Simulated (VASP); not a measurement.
# TiSi (P-1) in VASP: single point with PBE

Aim: the single point of TiSi with PBE.

Everything below comes from runs of VASP 6.6.1. Logs are shortened: lines on timing, memory, paths and dates and some standing lists are left out, and cuts for length are marked.

### Step 1. The cell of the first run

The typed cell holds 16 atoms: a = 6.466 Å, b = 6.654 Å, c = 7.346 Å, α = 96.73°, β = 111.51°, γ = 116.15°.

### Step 2. Single point, PBE

Contents of INCAR:

```
SYSTEM = TiSi
  ALGO = Normal
  EDIFF = 1E-6
  ENCUT = 520
  GGA = PE
  ISIF = 2
  ISMEAR = 0
  ISYM = 0
  LASPH = .TRUE.
  LCHARG = .TRUE.
  LELF = .TRUE.
  LREAL = Auto
  LVHAR = .TRUE.
  LWAVE = .FALSE.
  NBANDS = 78
  NELM = 100
  PREC = Accurate
  SIGMA = 0.1
```

Contents of KPOINTS:

```
k-points
0
G
  4 4 3
  0 0 0
```

Contents of POSCAR:

```
TiSi
1.0
   -4.2261817554      3.3905992509     -3.5289808097
    4.3656444203      3.5474398938      3.5533209915
    4.9234139734     -3.4206288434     -4.2460861978
Si Ti
8 8
Direct
    0.6030141506      0.0368538760      0.7360970502
    0.4396115792      0.6616959876      0.7930682103
    0.9247800503      0.5855900359      0.1972011071
    0.9662873117      0.9890790204      0.3429374722
    0.6576617146      0.3833605681      0.4063736905
    0.6991663704      0.7868478857      0.5521108442
    0.0209328834      0.3355868140      0.0132148668
    0.1843354638      0.7107453877      0.9562441519
    0.1119608311      0.7919037980      0.6099976398
    0.9895709488      0.2746017955      0.6509693380
    0.6613208204      0.4393469903      0.7691652613
    0.2348910707      0.4203184703      0.3949220105
    0.9626263996      0.9330948259      0.9801455332
    0.3890558908      0.9521219189      0.3543910944
    0.6343769166      0.0978356589      0.0983434521
    0.5119857718      0.5805353421      0.1393115607
```

Potentials or basis: VASP PAW PBE potentials, release 64 (Si, Ti_sv).

Run with:

```bash
$ cat potpaw_PBE.64/Si/POTCAR potpaw_PBE.64/Ti_sv/POTCAR > POTCAR
$ mpirun -np 1 vasp_std > vasp.out
```

OUTCAR:

```text
SYSTEM = TiSi
   EDIFF = 1E-6
   ENCUT = 520
   GGA = PE
   ISIF = 2
   ISMEAR = 0
   ISYM = 0
   LASPH = .TRUE.
   LREAL = Auto
   NELM = 100
   PREC = Accurate

 ion  position               nearest neighbor table
   1  0.603  0.037  0.736-   7 2.38   2 2.40   6 2.45  14 2.49  11 2.50   9 2.55  15 2.56  10 2.65
                            13 2.78
   2  0.440  0.662  0.793-   1 2.40   8 2.47  11 2.50  16 2.58  10 2.59   9 2.62  12 2.66  13 2.69
                             6 2.82  15 2.87
   3  0.925  0.586  0.197-   7 2.45  16 2.53  14 2.58   4 2.63   9 2.72  12 2.74   5 2.75  11 2.76
                            15 2.77   8 2.82  13 2.93
   4  0.966  0.989  0.343-  12 2.50   9 2.61   3 2.63  13 2.64  16 2.65  15 2.68  10 2.69   6 2.75
                            14 2.82
   5  0.658  0.383  0.406-  14 2.50  16 2.61   6 2.63  11 2.64   9 2.65  10 2.68  15 2.69   3 2.75
                            12 2.82
   6  0.699  0.787  0.552-   1 2.45   9 2.53  12 2.58   5 2.63  16 2.72  14 2.74   4 2.75  13 2.76
                            10 2.77   2 2.82  11 2.93
   7  0.021  0.336  0.013-   1 2.38   8 2.40   3 2.45  12 2.49  13 2.50  16 2.55  10 2.56  15 2.65
                            11 2.78
   8  0.184  0.711  0.956-   7 2.40   2 2.47  13 2.50   9 2.58  15 2.59  16 2.62  14 2.66  11 2.69
                             3 2.82  10 2.87
   9  0.112  0.792  0.610-   6 2.53   1 2.55   8 2.58   4 2.61   2 2.62   5 2.65   3 2.72
  10  0.990  0.275  0.651-   7 2.56   2 2.59   1 2.65   5 2.68   4 2.69   6 2.77   8 2.87  12 2.87

  11  0.661  0.439  0.769-   1 2.50   2 2.50   5 2.64   8 2.69   3 2.76   7 2.78  13 2.82   6 2.93

  12  0.235  0.420  0.395-   7 2.49   4 2.50   6 2.58   2 2.66   3 2.74   5 2.82  10 2.87
  13  0.963  0.933  0.980-   7 2.50   8 2.50   4 2.64   2 2.69   6 2.76   1 2.78  11 2.82   3 2.93

  14  0.389  0.952  0.354-   1 2.49   5 2.50   3 2.58   8 2.66   6 2.74   4 2.82  15 2.87
  15  0.634  0.098  0.098-   1 2.56   8 2.59   7 2.65   4 2.68   5 2.69   3 2.77   2 2.87  14 2.87

  16  0.512  0.581  0.139-   3 2.53   7 2.55   2 2.58   5 2.61   8 2.62   4 2.65   6 2.72

IMPORTANT INFORMATION: All symmetrisations will be switched off!
NOSYMM: (Re-)initialisation of all symmetry stuff for point group C_1.

----------------------------------------------------------------------------------------

                                     Primitive cell

  volume of cell :     248.7929

  direct lattice vectors                    reciprocal lattice vectors
    -4.226181755  3.390599251 -3.528980810    -0.011689012  0.144824760 -0.130223827
     4.365644420  3.547439894  3.553320992     0.106386113  0.141962913  0.008991914
     4.923413973 -3.420628843 -4.246086198     0.098743711 -0.001564735 -0.119755330

  length of vectors
     6.466102463  6.653515693  7.346424629     0.195113017  0.177629750  0.155222769

  position of ions in fractional coordinates (direct lattice)
     0.603014151  0.036853876  0.736097050
     0.439611579  0.661695988  0.793068210
     0.924780050  0.585590036  0.197201107
     0.966287312  0.989079020  0.342937472
     0.657661715  0.383360568  0.406373690
     0.699166370  0.786847886  0.552110844
[... 8 lines left out ...]
     0.634376917  0.097835659  0.098343452
     0.511985772  0.580535342  0.139311561

  ion indices of the primitive-cell ions
   primitive index   ion index
                 1           1
                 2           2
                 3           3
                 4           4
                 5           5
                 6           6
[... 8 lines left out ...]
                15          15
                16          16

----------------------------------------------------------------------------------------

 KPOINTS: k-points

Automatic generation of k-mesh.
 Grid dimensions read from file:
 generate k-points for:    4    4    3

 Generating k-lattice:

  Cartesian coordinates                     Fractional coordinates (reciprocal lattice)
    -0.002922253  0.036206190 -0.032555957     0.250000000  0.000000000  0.000000000
     0.026596528  0.035490728  0.002247979    -0.000000000  0.250000000  0.000000000
     0.032914570 -0.000521578 -0.039918443     0.000000000  0.000000000  0.333333333

  Length of vectors
     0.048778254  0.044407438  0.051740923

  Shift w.r.t. Gamma in fractional coordinates (k-lattice)
     0.000000000  0.000000000  0.000000000

 Subroutine IBZKPT returns following result:
 ===========================================

 Found     26 irreducible k-points:

 Following reciprocal coordinates:
            Coordinates               Weight
  0.000000  0.000000  0.000000      1.000000
  0.250000  0.000000  0.000000      2.000000
  0.500000  0.000000  0.000000      1.000000
  0.000000  0.250000  0.000000      2.000000
  0.250000  0.250000  0.000000      2.000000
  0.500000  0.250000  0.000000      2.000000
[... 16 lines left out ...]
  0.000000 -0.250000  0.333333      2.000000
  0.250000 -0.250000  0.333333      2.000000
 [... further k-points ...]
   k-points           NKPTS =     26   k-points in BZ     NKDIM =     26   number of bands    NBANDS=     78
   number of dos      NEDOS =    301   number of ions     NIONS =     16
   total plane-waves  NPLWV = 134400
   dimension x,y,z NGX =    48 NGY =   50 NGZ =   56
   dimension x,y,z NGXF=    96 NGYF=  100 NGZF=  112
   ions per type =               8   8
   NGX,Y,Z   is equivalent  to a cutoff of  12.34, 12.49, 12.67 a.u.
   NGXF,Y,Z  is equivalent  to a cutoff of  24.68, 24.99, 25.35 a.u.
 SYSTEM =  TiSi
   PREC   = accura    normal or accurate (medium, high low for compatibility)
   ISTART =      0    job   : 0-new  1-cont  2-samecut
   ICHARG =      2    charge: 1-file 2-atom 10-const
   ISPIN  =      1    spin polarized calculation?
   LNONCOLLINEAR =      F non collinear calculations
   LSORBIT =      F    spin-orbit coupling
   LASPH  =      T    aspherical Exc in radial PAW
   ENCUT  =  520.0 eV  38.22 Ry    6.18 a.u.  12.02 12.37 13.66*2*pi/ulx,y,z
   NELM   =    100;   NELMIN=  2; NELMDL= -5     # of ELM steps
   EDIFF  = 0.1E-05   stopping-criterion for ELM
   LREAL  =      T    real-space projection
   EDIFFG = 0.1E-04   stopping-criterion for IOM
   NSW    =      0    number of steps for IOM
   IBRION =     -1    ionic relax: 0-MD 1-quasi-New 2-CG
   NFREE  =      0    steps in history (QN), initial steepest desc. (CG)
   ISIF   =      2    stress and relaxation
   ISYM   =      0    0-nonsym 1-usesym 2-fastsym
   POTIM  = 0.5000    time-step for ionic-motion
   TEBEG  =    0.0;   TEEND  =   0.0 temperature during run
   PSTRESS=    0.0 pullay stress
   NELECT =     128.0000    total number of electrons
   NUPDOWN=      -1.0000    fix difference up-down
   EMIN   =  10.00;   EMAX   =-10.00  energy-range for DOS
   EFERMI =   0.00;   METHOD = LEGACY
   ISMEAR =     0;   SIGMA  =   0.10  broadening in eV -4-tet -1-fermi 0-gaus
   EFERMI_NEDOS =   21; number of points for ismear=-14 and -15
   IALGO  =     38    algorithm
   IMIX   =      4    mixing-type and parameters
     AMIX     =   0.40;   BMIX     =  1.00
     AMIX_MAG =   1.60;   BMIX_MAG =  1.00
  volume/ion in A,a.u.               =      15.55       104.93
  Fermi-wavevector in a.u.,A,eV,Ry     =   1.311794  2.478930 23.412937  1.720802
  Thomas-Fermi vector in A             =   2.442230
   LORBIT       =      0    0 simple, 1 ext, 2 COOP (PROOUT), +10 PAW based schemes
   GGA     = PE    functional components
   LHFCALC =     F    Hartree Fock is set to
   AEXX    =    0.0000 exact exchange contribution
   IVDW    =     0    specifies the selected vdW correction
   LEPSILON=     F    determine dielectric tensor
   LRPA    =     F    only Hartree local field effects (RPA)
 non-spin polarized calculation
 Gauss-broadening in eV      SIGMA  =   0.10
  energy-cutoff  :      520.00
  volume of cell :      248.79
 maximum number of plane-waves:      6714
   NGX = 25   NGY = 25   NGZ = 27

 number of electron     128.0000002 magnetization

 Free energy of the ion-electron system (eV)
  ---------------------------------------------------
  ext. energy  EPLUGINS =         0.00000000
  ---------------------------------------------------
  free energy    TOTEN  =      -114.61036535 eV

  energy without entropy =     -114.56424036  energy(sigma->0) =     -114.58730285

 E-fermi :   9.1498     XC(G=0): -11.3625

 val. band max:        9.1434280086   @ k =   0.0000   0.5000   0.3333
 cond. band min:       9.1646925385   @ k =   0.2500  -0.2500   0.3333
 fundamental gap:      0.0212645299
 Fermi energy:         9.1498128144

 k-point     1 :       0.0000    0.0000    0.0000
  band No.  band energies     occupation
      1     -47.7585      2.00000
      2     -47.7556      2.00000
      3     -47.6470      2.00000
      4     -47.6171      2.00000
      5     -47.5686      2.00000
      6     -47.5663      2.00000
[... 68 lines left out ...]
     75      10.6638      0.00000
     76      10.7166      0.00000

 k-point     2 :       0.2500    0.0000    0.0000
  band No.  band energies     occupation
      1     -47.7583      2.00000
      2     -47.7557      2.00000
      3     -47.6470      2.00000
      4     -47.6174      2.00000
      5     -47.5684      2.00000
      6     -47.5666      2.00000
[... 68 lines left out ...]
     75      10.7108      0.00000
     76      10.8155      0.00000

 k-point     3 :       0.5000    0.0000    0.0000
  band No.  band energies     occupation
      1     -47.7581      2.00000
      2     -47.7557      2.00000
      3     -47.6469      2.00000
      4     -47.6177      2.00000
      5     -47.5679      2.00000
      6     -47.5672      2.00000
[... 1648 lines left out ...]
     75      10.6614      0.00000
     76      10.6905      0.00000

 k-point    24 :       0.2500   -0.2500    0.3333
  band No.  band energies     occupation
      1     -47.7580      2.00000
      2     -47.7558      2.00000
      3     -47.6469      2.00000
      4     -47.6174      2.00000
      5     -47.5685      2.00000
      6     -47.5666      2.00000
[... 68 lines left out ...]
     75      10.5858      0.00000
     76      10.7818      0.00000

 [... further k-points ...]

 [bands above 76 left out]

------------------------ aborting loop because EDIFF is reached ----------------------------------------

  FORCE on cell =-STRESS in cart. coord.  units (eV):
  Direction    XX          YY          ZZ          XY          YZ          ZX
  --------------------------------------------------------------------------------------
  -------------------------------------------------------------------------------------
  Total        0.0667590     -0.1800185     -0.4246755      0.0623177      0.0246599      0.0440443
  in kB        0.4299147     -1.1592837     -2.7348264      0.4013138      0.1588047      0.2836363
  external PRESSURE =      -1.1547318 kB  Pullay stress =       0.0000000 kB

 VOLUME and BASIS-vectors are now :
 -----------------------------------------------------------------------------
  energy-cutoff  :      520.00
  volume of cell :      248.79
      direct lattice vectors                 reciprocal lattice vectors
    -4.226181755  3.390599251 -3.528980810    -0.011689012  0.144824760 -0.130223827
     4.365644420  3.547439894  3.553320992     0.106386113  0.141962913  0.008991914
     4.923413973 -3.420628843 -4.246086198     0.098743711 -0.001564735 -0.119755330

 POSITION                                       TOTAL-FORCE (eV/Angst)
 -----------------------------------------------------------------------------------
      1.23655     -0.34260     -5.12260        -0.005556     -0.024128     -0.012083
      4.93545      1.12508     -2.56760        -0.020608      0.012304      0.002305
     -0.38091      4.53835     -2.02007        -0.000390     -0.018158     -0.001236
      1.92268      5.61193     -1.35164         0.025558     -0.036724     -0.005914
      0.89496      2.19976     -2.68417        -0.029160      0.040435      0.003170
      3.19856      3.27332     -2.01573         0.000969      0.020855     -0.000394
[... 8 lines left out ...]
     -1.76969      2.16159     -2.30864         0.026536     -0.014137     -0.031495
      1.05655      3.31882     -0.33549        -0.012088      0.003310      0.002629
 -----------------------------------------------------------------------------------
    total drift:                                0.004267     -0.030379      0.019227

  FREE ENERGIE OF THE ION-ELECTRON SYSTEM (eV)
  ---------------------------------------------------
  free  energy   TOTEN  =      -114.6103653501 eV

  energy  without entropy=     -114.5642403594  energy(sigma->0) =     -114.58730285
```

Wall time 17 min (1 thread of Intel Xeon Platinum 8259CL at 2.50GHz (Skylake/Cascade Lake), shared host); peak memory 0.53 GiB.

Results:

- Free energy: -114.6104 eV
- Pressure: -0.1 GPa
- Largest force: 0.050 eV/Å
- Band gap on the k mesh: zero (band 64 reaches 9.21 eV, above the bottom of band 65 at 9.12 eV)

Forces on the atoms (eV/Å):
```
Si  -0.006 -0.024 -0.012
Si  -0.021  0.012  0.002
Si   0.000 -0.018 -0.001
Si   0.026 -0.037 -0.006
Si  -0.029  0.040  0.003
Si   0.001  0.021  0.000
Si   0.007  0.028  0.010
Si   0.021 -0.009 -0.007
Ti   0.012 -0.015 -0.004
Ti  -0.030  0.013  0.033
Ti   0.005  0.027  0.028
Ti   0.017  0.026 -0.020
Ti   0.008 -0.035 -0.017
Ti  -0.025 -0.019  0.020
Ti   0.027 -0.014 -0.031
Ti  -0.012  0.003  0.003
```
